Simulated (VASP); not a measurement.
# Mg2CdS3 in VASP: notebook

The runs below take Mg2CdS3 through single point, with PBEsol, r2SCAN+rVV10.

All numbers are computed with VASP 6.6.1; they aren't measurements. Logs are shortened: lines on timing, memory, paths and dates and some standing lists are left out, and cuts for length are marked.

### 1 The cell of the first run

The typed cell holds 6 atoms: a = 6.448 Å, b = 6.448 Å, c = 3.726 Å, α = 106.79°, β = 106.79°, γ = 48.18°.

### 2 Single point, PBEsol

File INCAR:

```
SYSTEM = Mg2CdS3
  PREC = Accurate
  ENCUT = 520
  EDIFF = 1E-6
  ISMEAR = -1
  SIGMA = 0.03
  LREAL = .FALSE.
  LASPH = .TRUE.
  NELM = 100
  ALGO = Normal
  ISIF = 2
  LWAVE = .FALSE.
  LCHARG = .FALSE.
  GGA = PS
  NBANDS = 26
```

File KPOINTS:

```
regular mesh
0
G
  4 4 6
  0 0 0
```

File POSCAR:

```
Mg2CdS3
1.0
    5.8242187047     -2.6319159524     -0.8554463554
    5.8242187047      2.6319159524     -0.8554463554
   -0.6527130854      0.0000000000      3.6687788022
Mg Cd S
2 1 3
Direct
    0.6658213525      0.6658213525      0.6659291031
    0.3341786475      0.3341786475      0.3340708969
    0.0000000000      0.0000000000      0.0000000000
    0.8268766403      0.8268766403      0.3266797149
    0.5000000000      0.5000000000      0.0000000000
    0.1731233597      0.1731233597      0.6733202851
```

Potentials or basis: VASP PAW PBE potentials, release 64 (Mg, Cd, S).

Run with:

```sh
> cat potpaw_PBE.64/Mg/POTCAR potpaw_PBE.64/Cd/POTCAR potpaw_PBE.64/S/POTCAR > POTCAR
> mpirun -np 1 vasp_std > vasp.out
```

OUTCAR:

```text
SYSTEM = Mg2CdS3
   PREC = Accurate
   ENCUT = 520
   EDIFF = 1E-6
   ISMEAR = -1
   LREAL = .FALSE.
   LASPH = .TRUE.
   NELM = 100
   ISIF = 2
   GGA = PS

 ion  position               nearest neighbor table
   1  0.666  0.666  0.666-   4 2.59   4 2.59   5 2.63   5 2.63   6 2.63   6 2.63   3 3.72   3 3.72
                             3 3.72   3 3.72
   2  0.334  0.334  0.334-   6 2.59   6 2.59   5 2.63   5 2.63   4 2.63   4 2.63   3 3.72   3 3.72
                             3 3.72   3 3.72
   3  0.000  0.000  0.000-   5 2.63   5 2.63   4 2.68   6 2.68   6 2.69   4 2.69   2 3.72   1 3.72
                             2 3.72   1 3.72   2 3.72   1 3.72   1 3.72   2 3.72
   4  0.827  0.827  0.327-   1 2.59   1 2.59   2 2.63   2 2.63   3 2.68   3 2.69
   5  0.500  0.500  0.000-   1 2.63   2 2.63   1 2.63   2 2.63   3 2.63   3 2.63
   6  0.173  0.173  0.673-   2 2.59   2 2.59   1 2.63   1 2.63   3 2.68   3 2.69

  LATTYP: Found a base centered monoclinic cell.
 ALAT       =    11.7734127571
 B/A-ratio  =     0.4470948240
 C/A-ratio  =     0.3165087909
 COS(beta)  =    -0.3163720796

  Lattice vectors:

 A1 = (   5.8242187047,  -2.6319159524,  -0.8554463554)
 A2 = (   5.8242187047,   2.6319159524,  -0.8554463554)
 A3 = (  -0.6527130854,   0.0000000000,   3.6687788022)

Analysis of symmetry for initial positions (statically):
=====================================================================
 Subroutine PRICEL returns:
 Original cell was already a primitive cell.

 Routine SETGRP: Setting up the symmetry group for a
 base centered monoclinic supercell.

 Subroutine GETGRP returns: Found  4 space group operations
 (whereof  4 operations were pure point group operations)
 out of a pool of  4 trial point group operations.

The static configuration has the point symmetry C_2h.

Analysis of symmetry for dynamics (positions and initial velocities):
=====================================================================
 Subroutine PRICEL returns:
 Original cell was already a primitive cell.

 Routine SETGRP: Setting up the symmetry group for a
 base centered monoclinic supercell.

 Subroutine GETGRP returns: Found  4 space group operations
 (whereof  4 operations were pure point group operations)
 out of a pool of  4 trial point group operations.

The dynamic configuration has the point symmetry C_2h.

 Subroutine INISYM returns: Found  4 space group operations
 (whereof  4 operations are pure point group operations),
 and found     1 'primitive' translations

----------------------------------------------------------------------------------------

                                     Primitive cell

  volume of cell :     109.5372

  direct lattice vectors                    reciprocal lattice vectors
     5.824218705 -2.631915952 -0.855446355     0.088151922 -0.189975671  0.015683124
     5.824218705  2.631915952 -0.855446355     0.088151922  0.189975671  0.015683124
    -0.652713085  0.000000000  3.668778802     0.041108633  0.000000000  0.279883906

  length of vectors
     6.448278341  6.448278341  3.726388637     0.210017803  0.210017803  0.282886763

  position of ions in fractional coordinates (direct lattice)
     0.665821352  0.665821352  0.665929103
     0.334178648  0.334178648  0.334070897
     0.000000000  0.000000000  0.000000000
     0.826876640  0.826876640  0.326679715
     0.500000000  0.500000000  0.000000000
     0.173123360  0.173123360  0.673320285

  ion indices of the primitive-cell ions
   primitive index   ion index
                 1           1
                 2           2
                 3           3
                 4           4
                 5           5
                 6           6

----------------------------------------------------------------------------------------

 KPOINTS: regular mesh

Automatic generation of k-mesh.
 Grid dimensions read from file:
 generate k-points for:    4    4    6

 Generating k-lattice:

  Cartesian coordinates                     Fractional coordinates (reciprocal lattice)
     0.022037980 -0.047493918  0.003920781     0.250000000  0.000000000  0.000000000
     0.022037980  0.047493918  0.003920781     0.000000000  0.250000000  0.000000000
     0.006851439  0.000000000  0.046647318     0.000000000  0.000000000  0.166666667

  Length of vectors
     0.052504451  0.052504451  0.047147794

  Shift w.r.t. Gamma in fractional coordinates (k-lattice)
     0.000000000  0.000000000  0.000000000

 Subroutine IBZKPT returns following result:
 ===========================================

 Found     34 irreducible k-points:

 Following reciprocal coordinates:
            Coordinates               Weight
  0.000000  0.000000  0.000000      1.000000
  0.250000  0.000000  0.000000      4.000000
  0.500000  0.000000  0.000000      2.000000
  0.250000  0.250000  0.000000      2.000000
  0.500000  0.250000 -0.000000      4.000000
 -0.250000  0.250000  0.000000      2.000000
[... 16 lines left out ...]
  0.500000  0.250000  0.333333      4.000000
 -0.250000  0.250000  0.333333      4.000000
 [... further k-points ...]
   k-points           NKPTS =     34   k-points in BZ     NKDIM =     34   number of bands    NBANDS=     26
   number of dos      NEDOS =    301   number of ions     NIONS =      6
   total plane-waves  NPLWV =  64512
   dimension x,y,z NGX =    48 NGY =   48 NGZ =   28
   dimension x,y,z NGXF=    96 NGYF=   96 NGZF=   56
   ions per type =               2   1   3
   NGX,Y,Z   is equivalent  to a cutoff of  12.38, 12.38, 12.49 a.u.
   NGXF,Y,Z  is equivalent  to a cutoff of  24.75, 24.75, 24.98 a.u.
 SYSTEM =  Mg2CdS3
   PREC   = accura    normal or accurate (medium, high low for compatibility)
   ISTART =      0    job   : 0-new  1-cont  2-samecut
   ICHARG =      2    charge: 1-file 2-atom 10-const
   ISPIN  =      1    spin polarized calculation?
   LNONCOLLINEAR =      F non collinear calculations
   LSORBIT =      F    spin-orbit coupling
   LASPH  =      T    aspherical Exc in radial PAW
   ENCUT  =  520.0 eV  38.22 Ry    6.18 a.u.  11.99 11.99  6.93*2*pi/ulx,y,z
   NELM   =    100;   NELMIN=  2; NELMDL= -5     # of ELM steps
   EDIFF  = 0.1E-05   stopping-criterion for ELM
   LREAL  =      F    real-space projection
   EDIFFG = 0.1E-04   stopping-criterion for IOM
   NSW    =      0    number of steps for IOM
   IBRION =     -1    ionic relax: 0-MD 1-quasi-New 2-CG
   NFREE  =      0    steps in history (QN), initial steepest desc. (CG)
   ISIF   =      2    stress and relaxation
   ISYM   =      2    0-nonsym 1-usesym 2-fastsym
   POTIM  = 0.5000    time-step for ionic-motion
   TEBEG  =    0.0;   TEEND  =   0.0 temperature during run
   PSTRESS=    0.0 pullay stress
   NELECT =      34.0000    total number of electrons
   NUPDOWN=      -1.0000    fix difference up-down
   EMIN   =  10.00;   EMAX   =-10.00  energy-range for DOS
   EFERMI =   0.00;   METHOD = LEGACY
   ISMEAR =    -1;   SIGMA  =   0.03  broadening in eV -4-tet -1-fermi 0-gaus
   EFERMI_NEDOS =   21; number of points for ismear=-14 and -15
   IALGO  =     38    algorithm
   IMIX   =      4    mixing-type and parameters
     AMIX     =   0.40;   BMIX     =  1.00
     AMIX_MAG =   1.60;   BMIX_MAG =  1.00
  volume/ion in A,a.u.               =      18.26       123.20
  Fermi-wavevector in a.u.,A,eV,Ry     =   1.108444  2.094656 16.716782  1.228649
  Thomas-Fermi vector in A             =   2.244972
   LORBIT       =      0    0 simple, 1 ext, 2 COOP (PROOUT), +10 PAW based schemes
   GGA     = PS    functional components
   LHFCALC =     F    Hartree Fock is set to
   AEXX    =    0.0000 exact exchange contribution
   IVDW    =     0    specifies the selected vdW correction
   LEPSILON=     F    determine dielectric tensor
   LRPA    =     F    only Hartree local field effects (RPA)
 non-spin polarized calculation
  energy-cutoff  :      520.00
  volume of cell :      109.54
 maximum number of plane-waves:      2967
   NGX = 23   NGY = 23   NGZ = 13

 number of electron      33.9999997 magnetization

 Free energy of the ion-electron system (eV)
  ---------------------------------------------------
  ext. energy  EPLUGINS =         0.00000000
  ---------------------------------------------------
  free energy    TOTEN  =       -24.68561185 eV

  energy without entropy =      -24.68561185  energy(sigma->0) =      -24.68561185

 E-fermi :   4.3005     XC(G=0): -10.1887

 val. band max:        3.7090140355   @ k =   0.5000   0.5000   0.0000
 cond. band min:       5.1298320873   @ k =   0.5000   0.5000   0.5000
 fundamental gap:      1.4208180517
 Fermi energy:         4.3005014868

 k-point     1 :       0.0000    0.0000    0.0000
  band No.  band energies     occupation
      1      -9.3126      2.00000
      2      -8.0404      2.00000
      3      -7.6329      2.00000
      4      -4.0440      2.00000
      5      -4.0222      2.00000
      6      -3.8961      2.00000
[... 18 lines left out ...]
     25      11.7895      0.00000
     26      11.8204      0.00000

 k-point     2 :       0.2500    0.0000    0.0000
  band No.  band energies     occupation
      1      -9.0664      2.00000
      2      -8.0717      2.00000
      3      -7.8147      2.00000
      4      -4.0677      2.00000
      5      -4.0187      2.00000
      6      -3.9292      2.00000
[... 18 lines left out ...]
     25      11.6711      0.00000
     26      11.8875      0.00000

 k-point     3 :       0.5000    0.0000    0.0000
  band No.  band energies     occupation
      1      -8.4736      2.00000
      2      -8.4687      2.00000
      3      -7.9837      2.00000
      4      -4.2641      2.00000
      5      -4.0153      2.00000
      6      -3.9900      2.00000
[... 572 lines left out ...]
 k-point    23 :       0.5000    0.2500    0.3333
  band No.  band energies     occupation
      1      -8.2144      2.00000
      2      -8.1225      2.00000
      3      -7.8452      2.00000
      4      -3.9751      2.00000
      5      -3.9301      2.00000
      6      -3.9155      2.00000
[... 18 lines left out ...]
     25      11.3241      0.00000
     26      11.4142      0.00000

 k-point    24 :      -0.2500    0.2500    0.3333
  band No.  band energies     occupation
      1      -8.1655      2.00000
      2      -8.0083      2.00000
      3      -7.8324      2.00000
      4      -4.2284      2.00000
      5      -3.9807      2.00000
      6      -3.9013      2.00000
[... 18 lines left out ...]
     25      11.0513      0.00000
     26      11.7792      0.00000

 [... further k-points ...]

------------------------ aborting loop because EDIFF is reached ----------------------------------------

  FORCE on cell =-STRESS in cart. coord.  units (eV):
  Direction    XX          YY          ZZ          XY          YZ          ZX
  --------------------------------------------------------------------------------------
  -------------------------------------------------------------------------------------
  Total        0.0854840      0.0464105      0.0238573      0.0000000      0.0000000      0.0080323
  in kB        1.2503554      0.6788368      0.3489556      0.0000000      0.0000000      0.1174861
  external PRESSURE =       0.7593826 kB  Pullay stress =       0.0000000 kB

 VOLUME and BASIS-vectors are now :
 -----------------------------------------------------------------------------
  energy-cutoff  :      520.00
  volume of cell :      109.54
      direct lattice vectors                 reciprocal lattice vectors
     5.824218705 -2.631915952 -0.855446355     0.088151922 -0.189975671  0.015683124
     5.824218705  2.631915952 -0.855446355     0.088151922  0.189975671  0.015683124
    -0.652713085  0.000000000  3.668778802     0.041108633  0.000000000  0.279883906

 POSITION                                       TOTAL-FORCE (eV/Angst)
 -----------------------------------------------------------------------------------
      7.32112      0.00000      1.30400         0.009300      0.000000     -0.000528
      3.67461      0.00000      0.65389        -0.009300      0.000000      0.000528
      0.00000      0.00000      0.00000         0.000000      0.000000      0.000000
      9.41859      0.00000     -0.21618        -0.040720      0.000000     -0.003538
      5.82422      0.00000     -0.85545         0.000000      0.000000      0.000000
      1.57713      0.00000      2.17407         0.040720      0.000000      0.003538
 -----------------------------------------------------------------------------------
    total drift:                                0.000000      0.000000     -0.000000

  FREE ENERGIE OF THE ION-ELECTRON SYSTEM (eV)
  ---------------------------------------------------
  free  energy   TOTEN  =       -24.6856118525 eV

  energy  without entropy=      -24.6856118524  energy(sigma->0) =      -24.68561185
```

Wall time 1.7 min (1 thread of Intel Xeon 8259CL, shared host); peak memory 0.3 GiB.

What came out:

```yaml
Free_energy: -24.6856 eV
Pressure: 0.1 GPa
Largest_force: 0.041 eV/Å
Band_gap_on_the_k_mesh: 1.42 eV (least direct gap 1.52 eV)
```

Forces in eV/Å, atoms in the order of the input:
```
Mg   0.009  0.000 -0.001
Mg  -0.009  0.000  0.001
Cd   0.000  0.000  0.000
S   -0.041  0.000 -0.004
S    0.000  0.000  0.000
S    0.041  0.000  0.004
```

Levels at points of the mesh, in eV from the valence-band top:
| k point | band 14 | band 15 | band 16 | band 17 | band 18 | band 19 | band 20 | band 21 |
| --- | --- | --- | --- | --- | --- | --- | --- | --- |
| (0.00, 0.00, 0.00) | -1.08 | -0.46 | -0.45 | -0.45 | 2.25 | 3.72 | 3.80 | 7.04 |
| (0.50, 0.00, 0.00) | -1.26 | -1.13 | -0.52 | -0.15 | 3.83 | 4.39 | 4.59 | 6.03 |
| (0.50, 0.50, 0.00) | -1.85 | -1.19 | -0.73 | 0.00 | 1.52 | 4.35 | 5.22 | 5.30 |
| (0.00, 0.00, 0.50) | -2.11 | -2.08 | -1.59 | -1.16 | 1.42 | 4.29 | 4.62 | 4.69 |
| (0.50, 0.00, 0.50) | -1.88 | -1.84 | -0.49 | -0.42 | 3.81 | 4.40 | 4.60 | 5.85 |
| (0.50, 0.50, 0.50) | -2.11 | -2.08 | -1.59 | -1.16 | 1.42 | 4.28 | 4.62 | 4.69 |

Caveat: the PAW data sets were made with another functional, which shifts forces and pressure a little. A k mesh can miss the band edges.

### 3 Single point, r2SCAN+rVV10

This run uses another cell than the first one, of 18.42 Å³/atom.

File POSCAR:

```
Mg2CdS3
1.0
    5.8485955222     -2.6398556941     -0.8545823259
    5.8485955222      2.6398556941     -0.8545823259
   -0.6539849739      0.0000000000      3.6750134161
Mg Cd S
2 1 3
Direct
    0.6662045327      0.6662045327      0.6662473956
    0.3337954673      0.3337954673      0.3337526044
    0.0000000000      0.0000000000      0.0000000000
    0.8260380964      0.8260380964      0.3260069290
    0.5000000000      0.5000000000      0.0000000000
    0.1739619036      0.1739619036      0.6739930710
```

File INCAR.step1:

```
PREC = Accurate ; ENCUT = 520
ISMEAR = -1 ; SIGMA = 0.03
LREAL = F ; LASPH = T
NELM = 100 ; NBANDS = 26
GGA = PE ; ALGO = Normal
EDIFF = 1E-4 ; LWAVE = T
LCHARG = F
```

File INCAR.step2:

```
PREC = Accurate ; ENCUT = 520
EDIFF = 1E-6 ; ISMEAR = -1
SIGMA = 0.03 ; LREAL = F
LASPH = T ; NELM = 100
ALGO = Normal ; ISIF = 2
LWAVE = F ; LCHARG = F
METAGGA = R2SCAN ; LMIXTAU = T
LUSE_VDW = T ; IVDW_NL = 2
BPARAM = 11.95 ; CPARAM = 0.0093
NBANDS = 26 ; ISTART = 1
```

File KPOINTS:

```
regular mesh
0
Gamma
  6 6 6
```

Potentials or basis: VASP PAW PBE potentials, release 64 (Mg, Cd, S).

Run with:

```sh
> cat potpaw_PBE.64/Mg/POTCAR potpaw_PBE.64/Cd/POTCAR potpaw_PBE.64/S/POTCAR > POTCAR
> cp INCAR.step1 INCAR
> mpirun -np 1 vasp_std > vasp.out
> cp INCAR.step2 INCAR
> mpirun -np 1 vasp_std > vasp.out
```

Run time: 12 min. Hardware: 1 thread of Intel Xeon 8259CL, shared host; peak memory 0.63 GiB.

It converged, with:

| Property | Result |
| --- | --- |
| Free energy | -59.4652 eV |
| Pressure | 0.0 GPa |
| Largest force | 0.061 eV/Å |
| Band gap on the k mesh | 2.02 eV (least direct gap 2.13 eV) |

Forces in eV/Å, atoms in the order of the input:
```
Mg   0.006  0.000  0.001
Mg  -0.006  0.000 -0.001
Cd   0.000  0.000  0.000
S   -0.061  0.000 -0.010
S    0.000  0.000  0.000
S    0.061  0.000  0.010
```

Levels at points of the mesh, in eV from the valence-band top:
```
           k point  band 14  band 15  band 16  band 17  band 18  band 19  band 20  band 21
(0.00, 0.00, 0.00)    -1.09    -0.45    -0.44    -0.43     2.96     4.44     4.50     7.74
(0.50, 0.00, 0.00)    -1.26    -1.13    -0.53    -0.14     4.57     5.00     5.32     6.73
(0.50, 0.50, 0.00)    -1.83    -1.16    -0.73     0.00     2.13     4.99     6.04     6.06
(0.00, 0.00, 0.50)    -2.10    -2.07    -1.55    -1.14     2.02     4.90     5.24     5.37
(0.50, 0.00, 0.50)    -1.85    -1.78    -0.50    -0.42     4.52     4.95     5.23     6.54
(0.50, 0.50, 0.50)    -2.10    -2.07    -1.55    -1.14     2.02     4.90     5.24     5.37
```

Caveat: the PAW data sets were made with another functional, which shifts forces and pressure a little. A k mesh can miss the band edges.

### 4 Single point, PBEsol

File INCAR:

```
  ALGO = Normal
  EDIFF = 1E-6
  ENCUT = 520
  GGA = PS
  ISIF = 2
  ISMEAR = -1
  LASPH = True
  LCHARG = False
  LREAL = False
  LWAVE = False
  NBANDS = 26
  NELM = 100
  PREC = Accurate
  SIGMA = 0.05
```

File KPOINTS:

```
k-points
0
Gamma
  6 6 6
```

File POSCAR:

```
Mg2CdS3
1.0
    5.8279783446     -2.6317284196     -0.8553015999
    5.8277600419      2.6312311744     -0.8551685517
   -0.6531147392      0.0001203698      3.6682100854
Mg Cd S
2 1 3
Direct
    0.6686067714      0.6675665098      0.6617558632
    0.3368317837      0.3356081028      0.3298774933
    0.0026318231      0.0016856070     -0.0041094559
    0.8294818880      0.8286554148      0.3227058507
    0.5026595535      0.5016129868     -0.0042444939
    0.1756235011      0.1747937593      0.6688259188
```

Run with:

```sh
> cat potpaw_PBE.64/Mg/POTCAR potpaw_PBE.64/Cd/POTCAR potpaw_PBE.64/S/POTCAR > POTCAR
> mpirun -np 1 vasp_std > vasp.out
```

Run time: 5.2 min. Hardware: 1 thread of Intel Xeon 8259CL, shared host; peak memory 0.46 GiB.

The run converged. Its results:

```
Free energy            : -24.6861 eV
Pressure               : 0.1 GPa
Largest force          : 0.046 eV/Å
Band gap on the k mesh : 1.42 eV (least direct gap 1.52 eV)
```

Forces on the atoms (eV/Å):
```
Mg   0.003  0.001  0.000
Mg  -0.003  0.003 -0.001
Cd  -0.001 -0.002 -0.001
S   -0.045 -0.003 -0.007
S    0.000  0.003  0.000
S    0.046 -0.002  0.009
```

Levels at points of the mesh, in eV from the valence-band top:
| k point | band 13 | band 14 | band 15 | band 16 | band 17 | band 18 | band 19 | band 20 | band 21 | band 22 |
| --- | --- | --- | --- | --- | --- | --- | --- | --- | --- | --- |
| (0.00, 0.00, 0.00) | -1.55 | -1.08 | -0.46 | -0.45 | -0.45 | 2.25 | 3.72 | 3.80 | 7.04 | 7.24 |
| (0.50, 0.00, 0.00) | -1.29 | -1.26 | -1.12 | -0.52 | -0.15 | 3.84 | 4.39 | 4.60 | 6.03 | 6.26 |
| (0.00, 0.50, 0.00) | -1.29 | -1.26 | -1.12 | -0.52 | -0.15 | 3.84 | 4.39 | 4.60 | 6.03 | 6.26 |
| (0.50, 0.50, 0.00) | -2.10 | -1.85 | -1.19 | -0.73 | 0.00 | 1.52 | 4.36 | 5.22 | 5.29 | 6.81 |
| (0.00, 0.00, 0.50) | -2.26 | -2.10 | -2.08 | -1.59 | -1.16 | 1.42 | 4.28 | 4.62 | 4.69 | 6.13 |
| (0.50, 0.00, 0.50) | -2.73 | -1.88 | -1.85 | -0.49 | -0.42 | 3.81 | 4.41 | 4.60 | 5.85 | 6.25 |
| (0.00, 0.50, 0.50) | -2.73 | -1.88 | -1.85 | -0.49 | -0.42 | 3.81 | 4.41 | 4.60 | 5.85 | 6.24 |
| (0.50, 0.50, 0.50) | -2.26 | -2.10 | -2.08 | -1.59 | -1.16 | 1.42 | 4.28 | 4.62 | 4.69 | 6.13 |

Caveat: the PAW data sets were made with another functional, which shifts forces and pressure a little.

### 5 Overview

```csv
level,cell,k mesh,smearing,gap on the mesh (eV),pressure (GPa),largest force (eV/Å)
PBEsol,"a = 6.448, b = 6.448, c = 3.726 Å, angles 106.8, 106.8, 48.2°, 6 atoms, atomic positions A",4 × 4 × 6,fermi-dirac 0.03 eV,1.42,0.1,0.04
r2SCAN+rVV10,"a = 6.473, b = 6.473, c = 3.733 Å, angles 106.8, 106.8, 48.1°, 6 atoms, atomic positions B",6 × 6 × 6,fermi-dirac 0.03 eV,2.02,0.0,0.06
PBEsol,"a = 6.452, b = 6.451, c = 3.726 Å, angles 106.8, 106.8, 48.1°, 6 atoms, atomic positions C",6 × 6 × 6,fermi-dirac 0.05 eV,1.42,0.1,0.05
```

Alike in all rows: task single point; potentials or basis VASP PAW PBE potentials, release 64 (Mg, Cd, S); no spin polarisation; cutoff (eV) 520.

Caveats: the PAW data sets were made with another functional, which shifts forces and pressure a little.

Total energies depend on the potentials used, so only differences within one code and one set of settings carry meaning.
